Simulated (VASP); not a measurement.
# Si4Cl in VASP: further runs

Si4Cl is run at these levels: PBE; tasks: single point.

Everything below comes from runs of VASP 6.6.1. Logs are shortened: lines on timing, memory, paths and dates and some standing lists are left out, and cuts for length are marked.

## 1. The cell of the first run

The structure is orthorhombic, space group Immm (No. 71). The conventional cell has a = 3.853 Å, b = 7.048 Å, c = 7.181 Å, α = 90.00°, β = 90.00°, γ = 90.00°. Si (site symmetry m) has 4 Si at 2.43 to 2.54 Å and 3 Cl at 2.63 to 3.25 Å within 3.3 Å. Cl (site symmetry mmm) has 12 Si at 2.63 to 3.25 Å within 3.5 Å.

The cell was generated, and may not be a known phase.

## 2. Single point, PBE

The input, INCAR:

```
ALGO = Normal ; EDIFF = 1E-6
ENCUT = 500 ; GGA = PE
GGA_COMPAT = False ; ISIF = 2
ISMEAR = 0 ; LASPH = True
LCHARG = False ; LREAL = False
LWAVE = False ; NBANDS = 20
NELM = 120 ; PREC = Accurate
SIGMA = 0.2
```

The input, KPOINTS:

```
k-points
0
Gamma
  5 5 5
```

The input, POSCAR:

```
Si4Cl
1.0
   -1.9265623525      3.5241458015      3.5904520600
    1.9265623525     -3.5241458015      3.5904520600
    1.9265623525      3.5241458015     -3.5904520600
Si Cl
4 1
Direct
    0.4982766003      0.3230280985      0.1752485018
    0.1477795967      0.3230280985      0.8247514982
    0.8522204033      0.6769719015      0.1752485018
    0.5017233997      0.6769719015      0.8247514982
    0.0000000000      0.0000000000      0.0000000000
```

Potentials or basis: VASP PAW PBE potentials, release 64 (Si, Cl).

On the command line:

```sh
> cat potpaw_PBE.64/Si/POTCAR potpaw_PBE.64/Cl/POTCAR > POTCAR
> mpirun -np 1 vasp_std > vasp.out
```

OUTCAR:

```text
EDIFF = 1E-6
   ENCUT = 500
   GGA = PE
   ISIF = 2
   ISMEAR = 0
   LASPH = True
   LREAL = False
   NELM = 120
   PREC = Accurate

 ion  position               nearest neighbor table
   1  0.498  0.323  0.175-   4 2.43   4 2.43   2 2.47   3 2.54   5 2.63
   2  0.148  0.323  0.825-   3 2.43   3 2.43   1 2.47   4 2.54   5 2.63
   3  0.852  0.677  0.175-   2 2.43   2 2.43   4 2.47   1 2.54   5 2.63
   4  0.502  0.677  0.825-   1 2.43   1 2.43   3 2.47   2 2.54   5 2.63
   5  0.000  0.000  0.000-   2 2.63   3 2.63   1 2.63   4 2.63

  LATTYP: Found a body centered orthorhombic cell.
 ALAT       =     3.8531247050
 B/A-ratio  =     1.8292404588
 C/A-ratio  =     1.8636573352

  Lattice vectors:

 A1 = (  -1.9265623525,   3.5241458015,   3.5904520600)
 A2 = (   1.9265623525,  -3.5241458015,   3.5904520600)
 A3 = (   1.9265623525,   3.5241458015,  -3.5904520600)

Analysis of symmetry for initial positions (statically):
=====================================================================
 Subroutine PRICEL returns:
 Original cell was already a primitive cell.

 Routine SETGRP: Setting up the symmetry group for a
 body centered orthorhombic supercell.

 Subroutine GETGRP returns: Found  8 space group operations
 (whereof  8 operations were pure point group operations)
 out of a pool of  8 trial point group operations.

The static configuration has the point symmetry D_2h.

Analysis of symmetry for dynamics (positions and initial velocities):
=====================================================================
 Subroutine PRICEL returns:
 Original cell was already a primitive cell.

 Routine SETGRP: Setting up the symmetry group for a
 body centered orthorhombic supercell.

 Subroutine GETGRP returns: Found  8 space group operations
 (whereof  8 operations were pure point group operations)
 out of a pool of  8 trial point group operations.

The dynamic configuration has the point symmetry D_2h.

 Subroutine INISYM returns: Found  8 space group operations
 (whereof  8 operations are pure point group operations),
 and found     1 'primitive' translations

----------------------------------------------------------------------------------------

                                     Primitive cell

  volume of cell :      97.5093

  direct lattice vectors                    reciprocal lattice vectors
    -1.926562352  3.524145802  3.590452060     0.000000000  0.141878352  0.139258230
     1.926562352 -3.524145802  3.590452060     0.259529622  0.000000000  0.139258230
     1.926562352  3.524145802 -3.590452060     0.259529622  0.141878352  0.000000000

  length of vectors
     5.387262025  5.387262025  5.387262025     0.198802217  0.294530949  0.295778789

  position of ions in fractional coordinates (direct lattice)
     0.498276600  0.323028099  0.175248502
     0.147779597  0.323028099  0.824751498
     0.852220403  0.676971901  0.175248502
     0.501723400  0.676971901  0.824751498
     0.000000000  0.000000000  0.000000000

  ion indices of the primitive-cell ions
   primitive index   ion index
                 1           1
                 2           2
                 3           3
                 4           4
                 5           5

----------------------------------------------------------------------------------------

 KPOINTS: k-points

Automatic generation of k-mesh.
 Grid dimensions read from file:
 generate k-points for:    5    5    5

 Generating k-lattice:

  Cartesian coordinates                     Fractional coordinates (reciprocal lattice)
     0.000000000  0.028375670  0.027851646     0.200000000 -0.000000000  0.000000000
     0.051905924  0.000000000  0.027851646    -0.000000000  0.200000000  0.000000000
     0.051905924  0.028375670  0.000000000     0.000000000 -0.000000000  0.200000000

  Length of vectors
     0.039760443  0.058906190  0.059155758

  Shift w.r.t. Gamma in fractional coordinates (k-lattice)
     0.000000000  0.000000000  0.000000000

 Subroutine IBZKPT returns following result:
 ===========================================

 Found     27 irreducible k-points:

 Following reciprocal coordinates:
            Coordinates               Weight
  0.000000  0.000000  0.000000      1.000000
  0.200000 -0.000000  0.000000      4.000000
  0.400000 -0.000000  0.000000      4.000000
 -0.000000  0.200000  0.000000      4.000000
  0.200000  0.200000  0.000000      8.000000
  0.400000  0.200000  0.000000      8.000000
[... 16 lines left out ...]
 -0.400000 -0.200000  0.200000      4.000000
 -0.200000 -0.200000  0.200000      2.000000
 [... further k-points ...]
   k-points           NKPTS =     27   k-points in BZ     NKDIM =     27   number of bands    NBANDS=     20
   number of dos      NEDOS =    301   number of ions     NIONS =      5
   total plane-waves  NPLWV =  64000
   dimension x,y,z NGX =    40 NGY =   40 NGZ =   40
   dimension x,y,z NGXF=    80 NGYF=   80 NGZF=   80
   ions per type =               4   1
   NGX,Y,Z   is equivalent  to a cutoff of  12.34, 12.34, 12.34 a.u.
   NGXF,Y,Z  is equivalent  to a cutoff of  24.69, 24.69, 24.69 a.u.
 SYSTEM =  unknown system
   PREC   = accura    normal or accurate (medium, high low for compatibility)
   ISTART =      0    job   : 0-new  1-cont  2-samecut
   ICHARG =      2    charge: 1-file 2-atom 10-const
   ISPIN  =      1    spin polarized calculation?
   LNONCOLLINEAR =      F non collinear calculations
   LSORBIT =      F    spin-orbit coupling
   LASPH  =      T    aspherical Exc in radial PAW
   ENCUT  =  500.0 eV  36.75 Ry    6.06 a.u.   9.82  9.82  9.82*2*pi/ulx,y,z
   NELM   =    120;   NELMIN=  2; NELMDL= -5     # of ELM steps
   EDIFF  = 0.1E-05   stopping-criterion for ELM
   LREAL  =      F    real-space projection
   EDIFFG = 0.1E-04   stopping-criterion for IOM
   NSW    =      0    number of steps for IOM
   IBRION =     -1    ionic relax: 0-MD 1-quasi-New 2-CG
   NFREE  =      0    steps in history (QN), initial steepest desc. (CG)
   ISIF   =      2    stress and relaxation
   ISYM   =      2    0-nonsym 1-usesym 2-fastsym
   POTIM  = 0.5000    time-step for ionic-motion
   TEBEG  =    0.0;   TEEND  =   0.0 temperature during run
   PSTRESS=    0.0 pullay stress
   NELECT =      23.0000    total number of electrons
   NUPDOWN=      -1.0000    fix difference up-down
   EMIN   =  10.00;   EMAX   =-10.00  energy-range for DOS
   EFERMI =   0.00;   METHOD = LEGACY
   ISMEAR =     0;   SIGMA  =   0.20  broadening in eV -4-tet -1-fermi 0-gaus
   EFERMI_NEDOS =   21; number of points for ismear=-14 and -15
   IALGO  =     38    algorithm
   IMIX   =      4    mixing-type and parameters
     AMIX     =   0.40;   BMIX     =  1.00
     AMIX_MAG =   1.60;   BMIX_MAG =  1.00
  volume/ion in A,a.u.               =      19.50       131.61
  Fermi-wavevector in a.u.,A,eV,Ry     =   1.011507  1.911470 13.920743  1.023146
  Thomas-Fermi vector in A             =   2.144560
   LORBIT       =      0    0 simple, 1 ext, 2 COOP (PROOUT), +10 PAW based schemes
   GGA     = PE    functional components
   LHFCALC =     F    Hartree Fock is set to
   AEXX    =    0.0000 exact exchange contribution
   IVDW    =     0    specifies the selected vdW correction
   LEPSILON=     F    determine dielectric tensor
   LRPA    =     F    only Hartree local field effects (RPA)
 non-spin polarized calculation
 Gauss-broadening in eV      SIGMA  =   0.20
  energy-cutoff  :      500.00
  volume of cell :       97.51
 maximum number of plane-waves:      2490
   NGX = 19   NGY = 19   NGZ = 19

 number of electron      23.0000000 magnetization

 Free energy of the ion-electron system (eV)
  ---------------------------------------------------
  ext. energy  EPLUGINS =         0.00000000
  ---------------------------------------------------
  free energy    TOTEN  =       -22.53533335 eV

  energy without entropy =      -22.49629041  energy(sigma->0) =      -22.51581188

 E-fermi :   5.7643     XC(G=0):  -9.6382

 val. band max:        5.7412228215   @ k =  -0.2000  -0.4000   0.2000
 cond. band min:       5.7829733406   @ k =  -0.2000   0.4000   0.0000
 fundamental gap:      0.0417505191
 Fermi energy:         5.7643154869

 k-point     1 :       0.0000    0.0000    0.0000
  band No.  band energies     occupation
      1     -10.6483      2.00000
      2      -4.5205      2.00000
      3      -2.0289      2.00000
      4      -1.8392      2.00000
      5      -0.4479      2.00000
      6       2.1967      2.00000
[... 12 lines left out ...]
     19      12.3333      0.00000
     20      14.1211      0.00000

 k-point     2 :       0.2000   -0.0000    0.0000
  band No.  band energies     occupation
      1     -10.6152      2.00000
      2      -4.6399      2.00000
      3      -2.7908      2.00000
      4      -1.1557      2.00000
      5       0.3937      2.00000
      6       1.2760      2.00000
[... 12 lines left out ...]
     19      12.9709      0.00000
     20      13.1499      0.00000

 k-point     3 :       0.4000   -0.0000    0.0000
  band No.  band energies     occupation
      1     -10.5594      2.00000
      2      -4.8925      2.00000
      3      -3.0704      2.00000
      4      -0.6720      2.00000
      5       0.4420      2.00000
      6       0.9963      2.00000
[... 12 lines left out ...]
     19      11.4619      0.00000
     20      12.4644      0.00000

 k-point     4 :      -0.0000    0.2000    0.0000
  band No.  band energies     occupation
      1     -10.5581      2.00000
      2      -4.4009      2.00000
      3      -2.0766      2.00000
      4      -1.5716      2.00000
      5       0.4191      2.00000
      6       1.2361      2.00000
[... 12 lines left out ...]
     19      12.2634      0.00000
     20      13.1906      0.00000

 k-point     5 :       0.2000    0.2000    0.0000
  band No.  band energies     occupation
      1     -10.5137      2.00000
      2      -4.5636      2.00000
      3      -2.7147      2.00000
      4      -0.8524      2.00000
      5       0.3785      2.00000
      6       0.9081      2.00000
[... 12 lines left out ...]
     19      11.5286      0.00000
     20      12.5476      0.00000

 k-point     6 :       0.4000    0.2000    0.0000
  band No.  band energies     occupation
      1     -10.4865      2.00000
      2      -4.6163      2.00000
      3      -2.9689      2.00000
      4      -0.5255      2.00000
      5      -0.2750      2.00000
      6       1.0111      2.00000
[... 12 lines left out ...]
     19      11.0738      0.00000
     20      11.2743      0.00000

 k-point     7 :      -0.4000    0.2000   -0.0000
  band No.  band energies     occupation
      1     -10.5154      2.00000
      2      -4.4188      2.00000
      3      -3.0235      2.00000
      4      -0.5632      2.00000
      5      -0.2156      2.00000
      6       1.2542      2.00000
[... 12 lines left out ...]
     19      11.8874      0.00000
     20      12.2296      0.00000
[... 277 lines left out ...]
 k-point    20 :      -0.2000   -0.4000    0.2000
  band No.  band energies     occupation
      1     -10.4738      2.00000
      2      -4.5092      2.00000
      3      -3.1879      2.00000
      4      -1.2265      2.00000
      5       0.3169      2.00000
      6       1.1401      2.00000
[... 12 lines left out ...]
     19      11.5449      0.00000
     20      11.9324      0.00000

 k-point    21 :       0.2000   -0.2000    0.2000
  band No.  band energies     occupation
      1     -10.5851      2.00000
      2      -4.5057      2.00000
      3      -3.5229      2.00000
      4      -0.3509      2.00000
      5       0.2044      2.00000
      6       0.5629      2.00000
[... 12 lines left out ...]
     19      11.9807      0.00000
     20      12.5161      0.00000

 k-point    22 :       0.4000   -0.2000    0.2000
  band No.  band energies     occupation
      1     -10.5321      2.00000
      2      -4.6728      2.00000
      3      -3.6651      2.00000
      4      -1.0825      2.00000
      5       0.3672      2.00000
      6       1.8402      2.00000
[... 12 lines left out ...]
     19      10.9978      0.00000
     20      12.2286      0.00000

 k-point    23 :      -0.4000   -0.2000    0.2000
  band No.  band energies     occupation
      1     -10.5306      2.00000
      2      -4.8076      2.00000
      3      -3.4454      2.00000
      4      -1.0443      2.00000
      5       0.1509      2.00000
      6       1.8382      2.00000
[... 12 lines left out ...]
     19      11.1679      0.00000
     20      12.2720      0.00000

 k-point    24 :      -0.2000   -0.2000    0.2000
  band No.  band energies     occupation
      1     -10.5827      2.00000
      2      -4.7387      2.00000
      3      -3.0576      2.00000
      4      -0.8938      2.00000
      5       0.2852      2.00000
      6       1.1920      2.00000
[... 12 lines left out ...]
     19      12.4982      0.00000
     20      12.6644      0.00000

 [... further k-points ...]

------------------------ aborting loop because EDIFF is reached ----------------------------------------

  FORCE on cell =-STRESS in cart. coord.  units (eV):
  Direction    XX          YY          ZZ          XY          YZ          ZX
  --------------------------------------------------------------------------------------
  -------------------------------------------------------------------------------------
  Total       -0.0914057      0.1778171      0.2102252     -0.0000000      0.0000000      0.0000000
  in kB       -1.5018889      2.9217165      3.4542138     -0.0000000      0.0000000      0.0000000
  external PRESSURE =       1.6246805 kB  Pullay stress =       0.0000000 kB

 VOLUME and BASIS-vectors are now :
 -----------------------------------------------------------------------------
  energy-cutoff  :      500.00
  volume of cell :       97.51
      direct lattice vectors                 reciprocal lattice vectors
    -1.926562352  3.524145802  3.590452060     0.000000000  0.141878352  0.139258230
     1.926562352 -3.524145802  3.590452060     0.259529622  0.000000000  0.139258230
     1.926562352  3.524145802 -3.590452060     0.259529622  0.141878352  0.000000000

 POSITION                                       TOTAL-FORCE (eV/Angst)
 -----------------------------------------------------------------------------------
      0.00000      1.23520      2.31963         0.000000      0.072457     -0.045450
      1.92656      2.28894     -1.27082        -0.000000     -0.072457     -0.045450
     -0.00000      1.23520      4.86127         0.000000      0.072457      0.045450
      1.92656      2.28894      1.27082         0.000000     -0.072457      0.045450
      0.00000      0.00000      0.00000         0.000000     -0.000000     -0.000000
 -----------------------------------------------------------------------------------
    total drift:                               -0.000000      0.000000     -0.000000

  FREE ENERGIE OF THE ION-ELECTRON SYSTEM (eV)
  ---------------------------------------------------
  free  energy   TOTEN  =       -22.5353333475 eV

  energy  without entropy=      -22.4962904053  energy(sigma->0) =      -22.51581188
```

It took 42 s on 1 thread of Intel Xeon 8481C, shared host; peak memory 0.24 GiB.

What came out:

```yaml
Free_energy: -22.5353 eV
Pressure: 0.2 GPa
Largest_force: 0.086 eV/Å
Band_gap_on_the_k_mesh: zero (an odd number of electrons rules out a gap without spin polarisation)
```

Forces on the atoms (eV/Å):
```
Si   0.000  0.072 -0.045
Si   0.000 -0.072 -0.045
Si   0.000  0.072  0.045
Si   0.000 -0.072  0.045
Cl   0.000  0.000  0.000
```

Caveat: the k points lie up to 0.37 Å⁻¹ apart, too coarse for converged energies and pressures of a metal; an odd number of electrons without spin polarisation forces a metal; a magnetic or distorted state may lie lower.

## 3. Single point, PBE

This run uses another cell than the first one, of 18.14 Å³/atom.

The input, INCAR:

```
SYSTEM = Si4Cl
ALGO = Normal
EDIFF = 1E-6
ENCUT = 500
GGA = PE
GGA_COMPAT = .FALSE.
ISIF = 2
ISMEAR = 0
LASPH = .TRUE.
LCHARG = .FALSE.
LREAL = .FALSE.
LWAVE = .FALSE.
NBANDS = 20
NELM = 120
PREC = Accurate
SIGMA = 0.2
```

The input, KPOINTS:

```
k-points
0
G
  4 4 4
  0 0 0
```

The input, POSCAR:

```
Si4Cl
1.0
   -2.5194348567      3.7524850656      2.3987012768
    2.5194348567     -3.7524850656      2.3987012768
    2.5194348567      3.7524850656     -2.3987012768
Si Cl
4 1
Direct
    0.3224754036      0.7494096844      0.0718850880
    0.6775245964      0.7494096844      0.4269342808
    0.6775245964      0.2505903156      0.9281149120
    0.3224754036      0.2505903156      0.5730657192
    0.0000000000      0.5000000000      0.5000000000
```

Potentials or basis: VASP PAW PBE potentials, release 64 (Si, Cl).

On the command line:

```sh
> cat potpaw_PBE.64/Si/POTCAR potpaw_PBE.64/Cl/POTCAR > POTCAR
> mpirun -np 1 vasp_std > vasp.out
```

Wall time 32 s (1 thread of Intel Xeon 8481C, shared host); peak memory 0.23 GiB.

It converged, with:

- Free energy: -21.3991 eV
- Pressure: 0.0 GPa
- Largest force: 0.045 eV/Å
- Band gap on the k mesh: zero (an odd number of electrons rules out a gap without spin polarisation)

Forces on the atoms (eV/Å):
```
Si   0.045 -0.007  0.000
Si   0.045  0.007  0.000
Si  -0.045  0.007  0.000
Si  -0.045 -0.007  0.000
Cl   0.000  0.000  0.000
```

Stress tensor (GPa, compression positive):
```
-0.09  0.00  0.00
 0.00  0.21  0.00
 0.00  0.00 -0.20
```

Levels at points of the mesh, in eV from the Fermi level:
```
           k point  band 8  band 9  band 10  band 11  band 12  band 13  band 14  band 15
(0.00, 0.00, 0.00)   -3.72   -3.09    -2.89    -2.74    -2.54    -0.95     2.21     3.54
(0.50, 0.00, 0.00)   -2.94   -2.75    -2.06    -0.60    -0.55    -0.32     3.12     3.65
(0.00, 0.50, 0.00)   -2.74   -2.04    -1.05     0.87     0.98     1.64     1.74     3.42
(0.50, 0.50, 0.00)   -3.26   -3.01    -1.01    -0.62     0.84     1.08     1.79     3.06
(0.50, 0.50, 0.50)   -2.48   -1.37    -1.06    -0.49     0.10     1.04     1.05     3.45
```

Caveat: the k points lie up to 0.39 Å⁻¹ apart, too coarse for converged energies and pressures of a metal; an odd number of electrons without spin polarisation forces a metal; a magnetic or distorted state may lie lower.

## 4. Single point, PBE

The input, INCAR:

```
PREC = Accurate
ENCUT = 500
EDIFF = 1E-6
ISMEAR = 0
SIGMA = 0.2
LREAL = F
LASPH = T
NELM = 120
ALGO = Normal
ISIF = 2
LWAVE = F
LCHARG = F
GGA = PE
NBANDS = 34
GGA_COMPAT = F
```

The input, KPOINTS:

```
Automatic mesh
0
Gamma
  3 3 4
```

The input, POSCAR:

```
Si4Cl
1.0
    7.0239960181      0.0000000000      0.0000000000
    0.0000000000      7.1670108221      0.0000000000
    0.0000000000      0.0000000000      3.8979171645
Si Cl
8 2
Direct
    0.1764852705      0.3211149863      0.0000000000
    0.8235147295      0.6788850137      0.0000000000
    0.6764852705      0.1788850137      0.5000000000
    0.3235147295      0.8211149863      0.5000000000
    0.3237042413      0.1785640493      0.5000000000
    0.6762957587      0.8214359507      0.5000000000
    0.8237042413      0.3214359507      0.0000000000
    0.1762957587      0.6785640493      0.0000000000
    0.0000000000      0.0000000000      0.0000000000
    0.5000000000      0.5000000000      0.5000000000
```

On the command line:

```sh
> cat potpaw_PBE.64/Si/POTCAR potpaw_PBE.64/Cl/POTCAR > POTCAR
> mpirun -np 1 vasp_std > vasp.out
```

Run time: 61 s. Hardware: 1 thread of Intel Xeon (Emerald Rapids), shared host; peak memory 0.28 GiB.

The run converged. Its results:

- Free energy: -45.0358 eV
- Pressure: -0.1 GPa
- Largest force: 0.018 eV/Å
- Band gap on the k mesh: zero (bands 23 and 24 overlap by 1.83 eV)

Forces in eV/Å, atoms in the order of the input:
```
Si   0.013  0.006  0.000
Si  -0.013 -0.006  0.000
Si   0.013 -0.006  0.000
Si  -0.013  0.006  0.000
Si  -0.018 -0.002  0.000
Si   0.018  0.002  0.000
Si  -0.018  0.002  0.000
Si   0.018 -0.002  0.000
Cl   0.000  0.000  0.000
Cl   0.000  0.000  0.000
```

Stress tensor (GPa, compression positive):
```
 0.24  0.00  0.00
 0.00 -0.38  0.00
 0.00  0.00 -0.08
```

Levels at points of the mesh, in eV from the Fermi level:
| k point | band 19 | band 20 | band 21 | band 22 | band 23 | band 24 | band 25 | band 26 | band 27 | band 28 |
| --- | --- | --- | --- | --- | --- | --- | --- | --- | --- | --- |
| (0.00, 0.00, 0.00) | -1.15 | -0.98 | -0.96 | -0.16 | -0.09 | 0.03 | 0.83 | 1.24 | 1.78 | 1.82 |
| (0.00, 0.00, 0.50) | -1.65 | -1.65 | -0.71 | -0.71 | -0.66 | -0.66 | 1.43 | 1.43 | 3.81 | 3.81 |

Caveat: the k points lie up to 0.40 Å⁻¹ apart, too coarse for converged energies and pressures of a metal.

[end of part 1 of 2]

The gap in the log of VASP goes by the Fermi energy; the results here count the filled bands.